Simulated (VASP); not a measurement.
# RbTlS (P6_3mc) in VASP: single point with PBE

Aim: the single point of RbTlS with PBE.

All numbers are computed with VASP 6.6.1; they aren't measurements. Logs are shortened: lines on timing, memory, paths and dates and some standing lists are left out, and cuts for length are marked.

### Step 1. The cell of the first run

Symmetry: P6_3mc, No. 186, hexagonal system. The conventional cell has a = 4.637 Å, b = 4.637 Å, c = 11.578 Å, α = 90.00°, β = 90.00°, γ = 120.00°. Rb (site symmetry 3m) has 3 S at 3.25 Å and 6 Tl at 3.79 to 4.10 Å within 4.3 Å. Tl (site symmetry 3m) has 3 S at 2.96 Å and 3 Rb at 3.79 Å within 3.9 Å. Within 3.9 Å of S (site symmetry 3m) lie 3 Tl at 2.96 Å and 3 Rb at 3.25 Å.

The cell was generated, and may not be a known phase.

### Step 2. Single point, PBE

Input file INCAR:

```
SYSTEM = RbTlS
PREC = Accurate ; ENCUT = 500
EDIFF = 1E-6 ; ISMEAR = 0
SIGMA = 0.15 ; LREAL = .FALSE.
LASPH = .TRUE. ; NELM = 120
ALGO = Normal ; ISIF = 2
LWAVE = .FALSE. ; LCHARG = .TRUE.
GGA = PE ; LELF = .TRUE.
LVHAR = .TRUE. ; NBANDS = 37
GGA_COMPAT = .FALSE.
```

Input file KPOINTS:

```
Automatic mesh
0
G
  3 3 2
  0 0 0
```

Input file POSCAR:

```
RbTlS
1.0
    4.6374365585      0.0000000000      0.0000000000
   -2.3187182792      4.0161378681      0.0000000000
    0.0000000000      0.0000000000     11.5777418089
Rb Tl S
2 2 2
Direct
    0.0000000000      0.0000000000      0.2336214850
    0.0000000000      0.0000000000      0.7336214850
    0.3333333333      0.6666666667      0.4656363987
    0.6666666667      0.3333333333      0.9656363987
    0.3333333333      0.6666666667      0.0747421063
    0.6666666667      0.3333333333      0.5747421063
```

Potentials or basis: VASP PAW PBE potentials, release 64 (Rb_sv, Tl_d, S).

Launch:

```bash
cat potpaw_PBE.64/Rb_sv/POTCAR potpaw_PBE.64/Tl_d/POTCAR potpaw_PBE.64/S/POTCAR > POTCAR
mpirun -np 1 vasp_std > vasp.out
```

OUTCAR:

```text
SYSTEM = RbTlS
   PREC = Accurate
   ENCUT = 500
   EDIFF = 1E-6
   ISMEAR = 0
   LREAL = .FALSE.
   LASPH = .TRUE.
   NELM = 120
   ISIF = 2
   GGA = PE

 ion  position               nearest neighbor table
   1  0.000  0.000  0.234-   5 3.25   5 3.25   5 3.25   3 3.79   3 3.79   3 3.79   4 4.10   4 4.10
                             4 4.10   2 5.79   2 5.79
   2  0.000  0.000  0.734-   6 3.25   6 3.25   6 3.25   4 3.79   4 3.79   4 3.79   3 4.10   3 4.10
                             3 4.10   1 5.79   1 5.79
   3  0.333  0.667  0.466-   6 2.96   6 2.96   6 2.96   1 3.79   1 3.79   1 3.79   2 4.10   2 4.10
                             2 4.10
   4  0.667  0.333  0.966-   5 2.96   5 2.96   5 2.96   2 3.79   2 3.79   2 3.79   1 4.10   1 4.10
                             1 4.10
   5  0.333  0.667  0.075-   4 2.96   4 2.96   4 2.96   1 3.25   1 3.25   1 3.25
   6  0.667  0.333  0.575-   3 2.96   3 2.96   3 2.96   2 3.25   2 3.25   2 3.25

  LATTYP: Found a hexagonal cell.
 ALAT       =     4.6374365585
 C/A-ratio  =     2.4965822525

  Lattice vectors:

 A1 = (   4.6374365585,   0.0000000000,   0.0000000000)
 A2 = (  -2.3187182792,   4.0161378681,   0.0000000000)
 A3 = (   0.0000000000,   0.0000000000,  11.5777418089)

Analysis of symmetry for initial positions (statically):
=====================================================================
 Subroutine PRICEL returns:
 Original cell was already a primitive cell.

 Routine SETGRP: Setting up the symmetry group for a
 hexagonal supercell.

 Subroutine GETGRP returns: Found 12 space group operations
 (whereof  6 operations were pure point group operations)
 out of a pool of 24 trial point group operations.

The static configuration has the point symmetry C_3v.
 The point group associated with its full space group is C_6v.

Analysis of symmetry for dynamics (positions and initial velocities):
=====================================================================
 Subroutine PRICEL returns:
 Original cell was already a primitive cell.

 Routine SETGRP: Setting up the symmetry group for a
 hexagonal supercell.

 Subroutine GETGRP returns: Found 12 space group operations
 (whereof  6 operations were pure point group operations)
 out of a pool of 24 trial point group operations.

The dynamic configuration has the point symmetry C_3v.
 The point group associated with its full space group is C_6v.

 Subroutine INISYM returns: Found 12 space group operations
 (whereof  6 operations are pure point group operations),
 and found     1 'primitive' translations

----------------------------------------------------------------------------------------

                                     Primitive cell

  volume of cell :     215.6306

  direct lattice vectors                    reciprocal lattice vectors
     4.637436559  0.000000000  0.000000000     0.215636373  0.124497718  0.000000000
    -2.318718279  4.016137868  0.000000000     0.000000000  0.248995436  0.000000000
     0.000000000  0.000000000 11.577741809     0.000000000  0.000000000  0.086372629

  length of vectors
     4.637436559  4.637436558 11.577741809     0.248995436  0.248995436  0.086372629

  position of ions in fractional coordinates (direct lattice)
     0.000000000  0.000000000  0.233621485
     0.000000000  0.000000000  0.733621485
     0.333333333  0.666666667  0.465636399
     0.666666667  0.333333333  0.965636399
     0.333333333  0.666666667  0.074742106
     0.666666667  0.333333333  0.574742106

  ion indices of the primitive-cell ions
   primitive index   ion index
                 1           1
                 2           2
                 3           3
                 4           4
                 5           5
                 6           6

----------------------------------------------------------------------------------------

 KPOINTS: Automatic mesh

Automatic generation of k-mesh.
 Grid dimensions read from file:
 generate k-points for:    3    3    2

 Generating k-lattice:

  Cartesian coordinates                     Fractional coordinates (reciprocal lattice)
     0.071878791  0.041499239  0.000000000     0.333333333  0.000000000  0.000000000
     0.000000000  0.082998479  0.000000000     0.000000000  0.333333333  0.000000000
     0.000000000  0.000000000  0.043186315     0.000000000  0.000000000  0.500000000

  Length of vectors
     0.082998479  0.082998479  0.043186315

  Shift w.r.t. Gamma in fractional coordinates (k-lattice)
     0.000000000  0.000000000  0.000000000

 Subroutine IBZKPT returns following result:
 ===========================================

 Found      6 irreducible k-points:

 Following reciprocal coordinates:
            Coordinates               Weight
  0.000000  0.000000  0.000000      1.000000
  0.333333 -0.000000  0.000000      6.000000
  0.333333  0.333333  0.000000      2.000000
  0.000000  0.000000  0.500000      1.000000
  0.333333 -0.000000  0.500000      6.000000
  0.333333  0.333333  0.500000      2.000000
   k-points           NKPTS =      6   k-points in BZ     NKDIM =      6   number of bands    NBANDS=     37
   number of dos      NEDOS =    301   number of ions     NIONS =      6
   total plane-waves  NPLWV = 108864
   dimension x,y,z NGX =    36 NGY =   36 NGZ =   84
   dimension x,y,z NGXF=    72 NGYF=   72 NGZF=  168
   ions per type =               2   2   2
   NGX,Y,Z   is equivalent  to a cutoff of  12.91, 12.91, 12.06 a.u.
   NGXF,Y,Z  is equivalent  to a cutoff of  25.81, 25.81, 24.12 a.u.
 SYSTEM =  RbTlS
   PREC   = accura    normal or accurate (medium, high low for compatibility)
   ISTART =      0    job   : 0-new  1-cont  2-samecut
   ICHARG =      2    charge: 1-file 2-atom 10-const
   ISPIN  =      1    spin polarized calculation?
   LNONCOLLINEAR =      F non collinear calculations
   LSORBIT =      F    spin-orbit coupling
   LASPH  =      T    aspherical Exc in radial PAW
   ENCUT  =  500.0 eV  36.75 Ry    6.06 a.u.   8.46  8.46 21.11*2*pi/ulx,y,z
   NELM   =    120;   NELMIN=  2; NELMDL= -5     # of ELM steps
   EDIFF  = 0.1E-05   stopping-criterion for ELM
   LREAL  =      F    real-space projection
   EDIFFG = 0.1E-04   stopping-criterion for IOM
   NSW    =      0    number of steps for IOM
   IBRION =     -1    ionic relax: 0-MD 1-quasi-New 2-CG
   NFREE  =      0    steps in history (QN), initial steepest desc. (CG)
   ISIF   =      2    stress and relaxation
   ISYM   =      2    0-nonsym 1-usesym 2-fastsym
   POTIM  = 0.5000    time-step for ionic-motion
   TEBEG  =    0.0;   TEEND  =   0.0 temperature during run
   PSTRESS=    0.0 pullay stress
   NELECT =      56.0000    total number of electrons
   NUPDOWN=      -1.0000    fix difference up-down
   EMIN   =  10.00;   EMAX   =-10.00  energy-range for DOS
   EFERMI =   0.00;   METHOD = LEGACY
   ISMEAR =     0;   SIGMA  =   0.15  broadening in eV -4-tet -1-fermi 0-gaus
   EFERMI_NEDOS =   21; number of points for ismear=-14 and -15
   IALGO  =     38    algorithm
   IMIX   =      4    mixing-type and parameters
     AMIX     =   0.40;   BMIX     =  1.00
     AMIX_MAG =   1.60;   BMIX_MAG =  1.00
  volume/ion in A,a.u.               =      35.94       242.52
  Fermi-wavevector in a.u.,A,eV,Ry     =   1.044481  1.973784 14.843157  1.090941
  Thomas-Fermi vector in A             =   2.179236
   LORBIT       =      0    0 simple, 1 ext, 2 COOP (PROOUT), +10 PAW based schemes
   GGA     = PE    functional components
   LHFCALC =     F    Hartree Fock is set to
   AEXX    =    0.0000 exact exchange contribution
   IVDW    =     0    specifies the selected vdW correction
   LEPSILON=     F    determine dielectric tensor
   LRPA    =     F    only Hartree local field effects (RPA)
 non-spin polarized calculation
 Gauss-broadening in eV      SIGMA  =   0.15
  energy-cutoff  :      500.00
  volume of cell :      215.63
 maximum number of plane-waves:      5526
 NGX is ok and might be reduce to    36
   NGX = 17   NGY = 17   NGZ = 43

 number of electron      55.9999996 magnetization

 Free energy of the ion-electron system (eV)
  ---------------------------------------------------
  ext. energy  EPLUGINS =         0.00000000
  ---------------------------------------------------
  free energy    TOTEN  =       -18.64443633 eV

  energy without entropy =      -18.64443633  energy(sigma->0) =      -18.64443633

 E-fermi :   2.3693     XC(G=0):  -7.9196

 val. band max:        1.6021084961   @ k =   0.3333  -0.0000   0.0000
 cond. band min:       3.4671000587   @ k =   0.0000   0.0000   0.0000
 fundamental gap:      1.8649915626
 Fermi energy:         2.3692976362

 k-point     1 :       0.0000    0.0000    0.0000
  band No.  band energies     occupation
      1     -24.8692      2.00000
      2     -24.8688      2.00000
      3      -9.8227      2.00000
      4      -9.6900      2.00000
      5      -8.9686      2.00000
      6      -8.9686      2.00000
[... 29 lines left out ...]
     36       7.0163      0.00000
     37       7.6807      0.00000

 k-point     2 :       0.3333   -0.0000    0.0000
  band No.  band energies     occupation
      1     -24.8617      2.00000
      2     -24.8615      2.00000
      3      -9.7890      2.00000
      4      -9.7410      2.00000
      5      -9.1010      2.00000
      6      -9.0664      2.00000
[... 29 lines left out ...]
     36       7.2167      0.00000
     37       8.1758      0.00000

 k-point     3 :       0.3333    0.3333    0.0000
  band No.  band energies     occupation
      1     -24.8580      2.00000
      2     -24.8578      2.00000
      3      -9.7692      2.00000
      4      -9.7692      2.00000
      5      -9.1268      2.00000
      6      -9.1001      2.00000
[... 29 lines left out ...]
     36       7.1366      0.00000
     37       8.6871      0.00000

 k-point     4 :       0.0000    0.0000    0.5000
  band No.  band energies     occupation
      1     -24.8690      2.00000
      2     -24.8690      2.00000
      3      -9.7615      2.00000
      4      -9.7615      2.00000
      5      -8.9680      2.00000
      6      -8.9680      2.00000
[... 29 lines left out ...]
     36       6.7857      0.00000
     37       7.9416      0.00000

 k-point     5 :       0.3333   -0.0000    0.5000
  band No.  band energies     occupation
      1     -24.8616      2.00000
      2     -24.8616      2.00000
      3      -9.7662      2.00000
      4      -9.7662      2.00000
      5      -9.0876      2.00000
      6      -9.0876      2.00000
[... 29 lines left out ...]
     36       6.3977      0.00000
     37       8.2010      0.00000

 k-point     6 :       0.3333    0.3333    0.5000
  band No.  band energies     occupation
      1     -24.8579      2.00000
      2     -24.8579      2.00000
      3      -9.7695      2.00000
      4      -9.7695      2.00000
      5      -9.1001      2.00000
      6      -9.1001      2.00000
[... 29 lines left out ...]
     36       7.1529      0.00000
     37       8.4544      0.00000

------------------------ aborting loop because EDIFF is reached ----------------------------------------

  FORCE on cell =-STRESS in cart. coord.  units (eV):
  Direction    XX          YY          ZZ          XY          YZ          ZX
  --------------------------------------------------------------------------------------
  -------------------------------------------------------------------------------------
  Total       -0.1157618     -0.1157618      1.0041850     -0.0000000     -0.0000000      0.0000000
  in kB       -0.8601325     -0.8601325      7.4612886     -0.0000000     -0.0000000      0.0000000
  external PRESSURE =       1.9136745 kB  Pullay stress =       0.0000000 kB

 VOLUME and BASIS-vectors are now :
 -----------------------------------------------------------------------------
  energy-cutoff  :      500.00
  volume of cell :      215.63
      direct lattice vectors                 reciprocal lattice vectors
     4.637436559  0.000000000  0.000000000     0.215636373  0.124497718  0.000000000
    -2.318718279  4.016137868  0.000000000     0.000000000  0.248995436  0.000000000
     0.000000000  0.000000000 11.577741809     0.000000000  0.000000000  0.086372629

 POSITION                                       TOTAL-FORCE (eV/Angst)
 -----------------------------------------------------------------------------------
      0.00000      0.00000      2.70481        -0.000000      0.000000     -0.001506
      0.00000      0.00000      8.49368        -0.000000      0.000000     -0.001506
     -0.00000      2.67743      5.39102         0.000000      0.000000     -0.001686
      2.31872      1.33871     11.17989        -0.000000      0.000000     -0.001686
     -0.00000      2.67743      0.86534        -0.000000      0.000000      0.003191
      2.31872      1.33871      6.65422         0.000000     -0.000000      0.003191
 -----------------------------------------------------------------------------------
    total drift:                                0.000000      0.000000      0.000085

  FREE ENERGIE OF THE ION-ELECTRON SYSTEM (eV)
  ---------------------------------------------------
  free  energy   TOTEN  =       -18.6444363274 eV

  energy  without entropy=      -18.6444363274  energy(sigma->0) =      -18.64443633
```

Run time: 71 s. Hardware: 1 thread of Intel Xeon 8481C, shared host; peak memory 0.33 GiB.

What came out:

| Property | Result |
| --- | --- |
| Free energy | -18.6444 eV |
| Pressure | 0.2 GPa |
| Largest force | 0.003 eV/Å |
| Band gap on the k mesh | 1.86 eV (least direct gap 2.14 eV) |

Forces on the atoms (eV/Å):
```
Rb   0.000  0.000 -0.002
Rb   0.000  0.000 -0.002
Tl   0.000  0.000 -0.002
Tl   0.000  0.000 -0.002
S    0.000  0.000  0.003
S    0.000  0.000  0.003
```

Stress tensor (GPa, compression positive):
```
-0.09  0.00  0.00
 0.00 -0.09  0.00
 0.00  0.00  0.75
```

Caveat: the k points lie up to 0.52 Å⁻¹ apart; spin-orbit coupling is left out, which moves the levels of the heavy elements.
